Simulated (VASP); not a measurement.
# Co (P6_3/mmc) in VASP: a series of runs, part 2 of 2

VASP 6.6.1. The steps go on from the part before.

### 3 Single point, PBE, collinear spin, ferromagnetic start (9.04 Å³/atom)

This run uses another cell than the first one, of 9.04 Å³/atom.

Input file INCAR:

```
SYSTEM = Co
PREC = Accurate
ENCUT = 690
EDIFF = 1E-6
ISMEAR = 0
SIGMA = 0.15
LREAL = .False.
LASPH = .True.
NELM = 200
ALGO = Normal
ISIF = 2
LWAVE = .False.
LCHARG = .False.
ISPIN = 2
MAGMOM = 1.925 1.925
LORBIT = 11
NUPDOWN = 3.85
LMAXMIX = 4
GGA = PE
NBANDS = 28
GGA_COMPAT = .False.
```

Input file KPOINTS:

```
Automatic mesh
0
Gamma
  24 24 12
  0 0 0
```

Input file POSCAR:

```
Co
1.0
    2.3462389646      0.0000000000      0.0000000000
   -1.1731194823      2.0319025467      0.0000000000
    0.0000000000      0.0000000000      3.7945776923
Co
2
Direct
    0.6666666667      0.3333333333      0.2500000000
    0.3333333333      0.6666666667      0.7500000000
```

Potentials or basis: VASP PAW PBE potentials, release 64 (Co_sv).

On the command line:

```sh
> cat potpaw_PBE.64/Co_sv/POTCAR > POTCAR
> mpirun -np 1 vasp_std > vasp.out
```

OUTCAR:

```text
SYSTEM = Co
   PREC = Accurate
   ENCUT = 690
   EDIFF = 1E-6
   ISMEAR = 0
   LREAL = .False.
   LASPH = .True.
   NELM = 200
   ISIF = 2
   ISPIN = 2
   LORBIT = 11
   NUPDOWN = 3.85
   GGA = PE

 ion  position               nearest neighbor table
   1  0.667  0.333  0.250-   2 2.33   2 2.33   2 2.33   2 2.33   2 2.33   2 2.33
   2  0.333  0.667  0.750-   1 2.33   1 2.33   1 2.33   1 2.33   1 2.33   1 2.33

  LATTYP: Found a hexagonal cell.
 ALAT       =     2.3462389646
 C/A-ratio  =     1.6173023079

  Lattice vectors:

 A1 = (   2.3462389646,   0.0000000000,   0.0000000000)
 A2 = (  -1.1731194823,   2.0319025467,   0.0000000000)
 A3 = (   0.0000000000,   0.0000000000,   3.7945776923)

Analysis of symmetry for initial positions (statically):
=====================================================================
 Subroutine PRICEL returns:
 Original cell was already a primitive cell.

 Routine SETGRP: Setting up the symmetry group for a
 hexagonal supercell.

 Subroutine GETGRP returns: Found 24 space group operations
 (whereof 12 operations were pure point group operations)
 out of a pool of 24 trial point group operations.

The static configuration has the point symmetry D_3d.
 The point group associated with its full space group is D_6h.

Analysis of symmetry for dynamics (positions and initial velocities):
=====================================================================
 Subroutine PRICEL returns:
 Original cell was already a primitive cell.

 Routine SETGRP: Setting up the symmetry group for a
 hexagonal supercell.

 Subroutine GETGRP returns: Found 24 space group operations
 (whereof 12 operations were pure point group operations)
 out of a pool of 24 trial point group operations.

The dynamic configuration has the point symmetry D_3d.
 The point group associated with its full space group is D_6h.

Analysis of structural, dynamic, and magnetic symmetry:
=====================================================================
 Subroutine PRICEL returns:
 Original cell was already a primitive cell.

 Routine SETGRP: Setting up the symmetry group for a
 hexagonal supercell.

 Subroutine GETGRP returns: Found 24 space group operations
 (whereof 12 operations were pure point group operations)
 out of a pool of 24 trial point group operations.

The overall configuration has the point symmetry D_3d.
 The point group associated with its full space group is D_6h.

 Subroutine INISYM returns: Found 24 space group operations
 (whereof 12 operations are pure point group operations),
 and found     1 'primitive' translations

----------------------------------------------------------------------------------------

                                     Primitive cell

  volume of cell :      18.0900

  direct lattice vectors                    reciprocal lattice vectors
     2.346238965  0.000000000  0.000000000     0.426214045  0.246074794  0.000000000
    -1.173119482  2.031902547  0.000000000     0.000000000  0.492149587  0.000000000
     0.000000000  0.000000000  3.794577692     0.000000000  0.000000000  0.263533937

  length of vectors
     2.346238965  2.346238965  3.794577692     0.492149587  0.492149587  0.263533937

  position of ions in fractional coordinates (direct lattice)
     0.666666667  0.333333333  0.250000000
     0.333333333  0.666666667  0.750000000

  ion indices of the primitive-cell ions
   primitive index   ion index
                 1           1
                 2           2

[... 67 lines left out ...]
   LSORBIT =      F    spin-orbit coupling
   LASPH  =      T    aspherical Exc in radial PAW
   ENCUT  =  690.0 eV  50.71 Ry    7.12 a.u.   5.03  5.03  8.13*2*pi/ulx,y,z
   NELM   =    200;   NELMIN=  2; NELMDL= -5     # of ELM steps
   EDIFF  = 0.1E-05   stopping-criterion for ELM
   LREAL  =      F    real-space projection
   EDIFFG = 0.1E-04   stopping-criterion for IOM
   NSW    =      0    number of steps for IOM
   IBRION =     -1    ionic relax: 0-MD 1-quasi-New 2-CG
   NFREE  =      0    steps in history (QN), initial steepest desc. (CG)
   ISIF   =      2    stress and relaxation
   ISYM   =      2    0-nonsym 1-usesym 2-fastsym
   POTIM  = 0.5000    time-step for ionic-motion
   TEBEG  =    0.0;   TEEND  =   0.0 temperature during run
   PSTRESS=    0.0 pullay stress
   NELECT =      34.0000    total number of electrons
   NUPDOWN=       3.8500    fix difference up-down
   EMIN   =  10.00;   EMAX   =-10.00  energy-range for DOS
   EFERMI =   0.00;   METHOD = LEGACY
   ISMEAR =     0;   SIGMA  =   0.15  broadening in eV -4-tet -1-fermi 0-gaus
   EFERMI_NEDOS =   21; number of points for ismear=-14 and -15
   IALGO  =     38    algorithm
   IMIX   =      4    mixing-type and parameters
     AMIX     =   0.40;   BMIX     =  1.00
     AMIX_MAG =   1.60;   BMIX_MAG =  1.00
  volume/ion in A,a.u.               =       9.04        61.04
  Fermi-wavevector in a.u.,A,eV,Ry     =   2.020327  3.817864 55.535175  4.081720
  Thomas-Fermi vector in A             =   3.030852
   LORBIT       =     11    0 simple, 1 ext, 2 COOP (PROOUT), +10 PAW based schemes
   GGA     = PE    functional components
   LHFCALC =     F    Hartree Fock is set to
   AEXX    =    0.0000 exact exchange contribution
   IVDW    =     0    specifies the selected vdW correction
   LEPSILON=     F    determine dielectric tensor
   LRPA    =     F    only Hartree local field effects (RPA)
 spin polarized calculation
 Gauss-broadening in eV      SIGMA  =   0.15
  energy-cutoff  :      690.00
  volume of cell :       18.09
 maximum number of plane-waves:       768
 NGX is ok and might be reduce to    20

 number of electron      34.0000016 magnetization       3.8500002

 Free energy of the ion-electron system (eV)
  ---------------------------------------------------
  ext. energy  EPLUGINS =         0.00000000
  ---------------------------------------------------
  free energy    TOTEN  =       -13.31146154 eV

  energy without entropy =      -13.29370182  energy(sigma->0) =      -13.30258168

 E-fermi :  14.8957     XC(G=0): -15.1079

 val. band max:       16.6136685226   @ k =   0.3333   0.0417   0.4167
 cond. band min:      14.8958017826   @ k =   0.2917   0.2083   0.5000
 fundamental gap:     -1.7178667400
 Fermi energy:        16.6180165717

 spin component 1

 k-point     1 :       0.0000    0.0000    0.0000
  band No.  band energies     occupation
      1     -81.3326      1.00000
      2     -81.2092      1.00000
      3     -44.8386      1.00000
      4     -44.3176      1.00000
      5     -44.3176      1.00000
      6     -44.2320      1.00000
[... 733 lines left out ...]
     27      41.0474      0.00000
     28      42.7116      0.00000

 [... further k-points ...]

 spin component 2

 k-point     1 :       0.0000    0.0000    0.0000
  band No.  band energies     occupation
      1     -78.9926      1.00000
      2     -78.8604      1.00000
      3     -42.5874      1.00000
      4     -42.0246      1.00000
      5     -42.0246      1.00000
      6     -41.9330      1.00000
[... 733 lines left out ...]
     27      41.7538      0.00000
     28      43.2563      0.00000

 [... further k-points ...]

------------------------ aborting loop because EDIFF is reached ----------------------------------------

  FORCE on cell =-STRESS in cart. coord.  units (eV):
  Direction    XX          YY          ZZ          XY          YZ          ZX
  --------------------------------------------------------------------------------------
  -------------------------------------------------------------------------------------
  Total        7.9374007      7.9374007      8.5728712     -0.0000000      0.0000000      0.0000000
  in kB      702.9919005    702.9919005    759.2736247     -0.0000000      0.0000000      0.0000000
  external PRESSURE =     721.7524752 kB  Pullay stress =       0.0000000 kB

 VOLUME and BASIS-vectors are now :
 -----------------------------------------------------------------------------
  energy-cutoff  :      690.00
  volume of cell :       18.09
      direct lattice vectors                 reciprocal lattice vectors
     2.346238965  0.000000000  0.000000000     0.426214045  0.246074794  0.000000000
    -1.173119482  2.031902547  0.000000000     0.000000000  0.492149587  0.000000000
     0.000000000  0.000000000  3.794577692     0.000000000  0.000000000  0.263533937

 POSITION                                       TOTAL-FORCE (eV/Angst)
 -----------------------------------------------------------------------------------
      1.17312      0.67730      0.94864        -0.000000      0.000000      0.000000
     -0.00000      1.35460      2.84593         0.000000      0.000000      0.000000
 -----------------------------------------------------------------------------------
    total drift:                               -0.000000      0.000000     -0.000000

  FREE ENERGIE OF THE ION-ELECTRON SYSTEM (eV)
  ---------------------------------------------------
  free  energy   TOTEN  =       -13.3114615408 eV

  energy  without entropy=      -13.2937018179  energy(sigma->0) =      -13.30258168

 total charge

# of ion       s       p       d       tot
------------------------------------------
    1        2.298   6.188   6.724  15.210
    2        2.298   6.188   6.724  15.210
--------------------------------------------------
tot          4.596  12.376  13.449  30.420

 magnetization (x)

# of ion       s       p       d       tot
------------------------------------------
    1        0.005   0.006   1.904   1.915
    2        0.005   0.006   1.904   1.915
--------------------------------------------------
tot          0.011   0.012   3.807   3.831
```

OSZICAR:

```text
N       E                     dE             d eps       ncg     rms          rms(c)
DAV:   1     0.632800430476E+03    0.63280E+03   -0.22147E+04 64428   0.453E+03
DAV:   2     0.309334399411E+02   -0.60187E+03   -0.57699E+03 71044   0.980E+02
DAV:   3    -0.148703206226E+02   -0.45804E+02   -0.44899E+02 72108   0.279E+02
DAV:   4    -0.154718085162E+02   -0.60149E+00   -0.60100E+00 69860   0.291E+01
DAV:   5    -0.154939956423E+02   -0.22187E-01   -0.22187E-01 63872   0.545E+00    0.216E+01
DAV:   6    -0.135949779707E+02    0.18990E+01   -0.84825E+00 58820   0.890E+01    0.136E+01
DAV:   7    -0.133331936088E+02    0.26178E+00   -0.12022E+00 63736   0.327E+01    0.772E+00
DAV:   8    -0.133230468885E+02    0.10147E-01   -0.38516E-02 69324   0.302E+00    0.274E+00
DAV:   9    -0.133114723080E+02    0.11575E-01   -0.66394E-03 80472   0.191E+00    0.542E-01
DAV:  10    -0.133114291586E+02    0.43149E-04   -0.10732E-03 67128   0.658E-01    0.794E-02
DAV:  11    -0.133114720941E+02   -0.42936E-04   -0.59093E-05 66880   0.141E-01    0.348E-02
DAV:  12    -0.133114591355E+02    0.12959E-04   -0.93477E-06 67640   0.805E-02    0.157E-02
DAV:  13    -0.133114621432E+02   -0.30076E-05   -0.75140E-07 37584   0.153E-02    0.233E-03
DAV:  14    -0.133114615408E+02    0.60235E-06   -0.14388E-07 28460   0.120E-02
   1 F= -.13311462E+02 E0= -.13302582E+02  d E =-.177597E-01  mag=     3.8500
```

stdout:

```text
POSCAR found type information on POSCAR Co
 POSCAR found :  1 types and       2 ions
 scaLAPACK will be used
 LDA part: xc-table for (Slater+PW92), standard interpolation
 POSCAR, INCAR and KPOINTS ok, starting setup
 FFT: planning ... GRIDC
 FFT: planning ... GRID_SOFT
 FFT: planning ... GRID
 WAVECAR not read
 entering main loop
```

Wall time 4.1 min (1 thread of Intel Xeon 6975P-C (Granite Rapids), shared host); peak memory 0.49 GiB.

Results:

| Quantity | Value |
| --- | --- |
| Free energy | -13.3115 eV |
| Pressure | 72.2 GPa |
| Net moment | 3.85 μB per cell |
| Site moments | Co +1.92 μB |
| Valence electrons inside the program's atomic spheres | Co 15.21 |

Stress tensor (GPa, compression positive):
```
70.30  0.00  0.00
 0.00 70.30  0.00
 0.00  0.00 75.93
```

Caveat: the stress differs along the axes, from 70 to 76 GPa; the total moment is fixed, so each spin has its own Fermi level and the state may be an excited one.

### 4 Single point, PBE, collinear spin, ferromagnetic start (9.95 Å³/atom)

This run uses another cell than the first one, of 9.95 Å³/atom.

Input file INCAR:

```
ALGO = Normal
EDIFF = 1E-6
ENCUT = 520
GGA = PE
ISIF = 2
ISMEAR = 0
ISPIN = 2
LASPH = T
LCHARG = T
LELF = T
LMAXMIX = 4
LORBIT = 11
LREAL = F
LVHAR = T
LWAVE = F
MAGMOM = 1.1 1.1
NBANDS = 20
NELM = 150
NUPDOWN = 2.2
PREC = Accurate
SIGMA = 0.15
```

Input file KPOINTS:

```
k-points
0
Gamma
  24 24 12
```

Input file POSCAR:

```
Co
1.0
    2.4220163998      0.0000000000      0.0000000000
   -1.2110081999      2.0975277306      0.0000000000
    0.0000000000      0.0000000000      3.9171327130
Co
2
Direct
    0.6666666667      0.3333333333      0.2500000000
    0.3333333333      0.6666666667      0.7500000000
```

Potentials or basis: VASP PAW PBE potentials, release 64 (Co).

On the command line:

```sh
> cat potpaw_PBE.64/Co/POTCAR > POTCAR
> mpirun -np 1 vasp_std > vasp.out
```

Run time: 3.2 min. Hardware: 1 thread of Intel Xeon Platinum 8488C (Sapphire Rapids), shared host; peak memory 0.33 GiB.

Results (log left out):

| Item | Value |
| --- | --- |
| Free energy | -13.8618 eV |
| Pressure | 15.7 GPa |
| Net moment | 2.20 μB per cell |
| Site moments | Co +1.10 μB |
| Valence electrons inside the program's atomic spheres | Co 8.46 |

Stress tensor (GPa, compression positive):
```
16.23  0.00  0.00
 0.00 16.23  0.00
 0.00  0.00 14.72
```

Caveat: the cell stands under pressure; the total moment is fixed, so each spin has its own Fermi level and the state may be an excited one.

### 5 Single point, PBE, collinear spin, ferromagnetic start (9.95 Å³/atom)

This run uses another cell than the first one, of 9.95 Å³/atom.

Input file INCAR:

```
PREC = Accurate ; ENCUT = 520
EDIFF = 1E-6 ; ISMEAR = 0
SIGMA = 0.15 ; LREAL = False
LASPH = True ; NELM = 150
ALGO = Fast ; ISIF = 2
LWAVE = False ; LCHARG = True
ISPIN = 2 ; MAGMOM = 0.55 0.55
LORBIT = 11 ; NUPDOWN = 1.1
LMAXMIX = 4 ; GGA = PE
LELF = True ; LVHAR = True
NBANDS = 20
```

Input file KPOINTS:

```
Automatic mesh
0
Gamma
  24 24 12
```

POSCAR is that of step 4.

On the command line:

```sh
> cat potpaw_PBE.64/Co/POTCAR > POTCAR
> mpirun -np 1 vasp_std > vasp.out
```

Wall time 4.5 min (1 thread of Intel Xeon Platinum 8488C (Sapphire Rapids), shared host); peak memory 0.32 GiB.

It converged, with:

* Free energy: -13.7120 eV
* Pressure: 11.0 GPa
* Net moment: 1.10 μB per cell
* Site moments: Co +0.55 μB
* Valence electrons inside the program's atomic spheres: Co 8.45

Stress tensor (GPa, compression positive):
```
11.30  0.00  0.00
 0.00 11.30  0.00
 0.00  0.00 10.33
```

Caveat: the cell stands under pressure; the total moment is fixed, so each spin has its own Fermi level and the state may be an excited one.

### 6 Summary

| potentials or basis | fixed moment (μB) | cell | cutoff (eV) | pressure (GPa) | moment (μB) |
| --- | --- | --- | --- | --- | --- |
| VASP PAW PBE potentials, release 64 (Co_sv) | 4.4 | a = 2.561, b = 2.561, c = 4.141 Å, angles 90.0, 90.0, 120.0°, 2 atoms | 690 | -5.3 | 4.40 |
| VASP PAW PBE potentials, release 64 (Co_sv) | 3.85 | a = 2.346, b = 2.346, c = 3.795 Å, angles 90.0, 90.0, 120.0°, 2 atoms | 690 | 72.2 | 3.85 |
| VASP PAW PBE potentials, release 64 (Co) | 2.2 | a = 2.422, b = 2.422, c = 3.917 Å, angles 90.0, 90.0, 120.0°, 2 atoms | 520 | 15.7 | 2.20 |
| VASP PAW PBE potentials, release 64 (Co) | 1.1 | a = 2.422, b = 2.422, c = 3.917 Å, angles 90.0, 90.0, 120.0°, 2 atoms | 520 | 11.0 | 1.10 |

Alike in all rows: task single point; level PBE; spin collinear, ferromagnetic start; k mesh 24 × 24 × 12; smearing gaussian 0.15 eV.

Caveats: the total moment is fixed, so each spin has its own Fermi level and the state may be an excited one; the cell stands under pressure (at least some runs); the cell stands under tension (at least some runs); the stress differs along the axes, from 70 to 76 GPa (at least some runs).

Absolute energies hang on the potentials; compare differences alone.
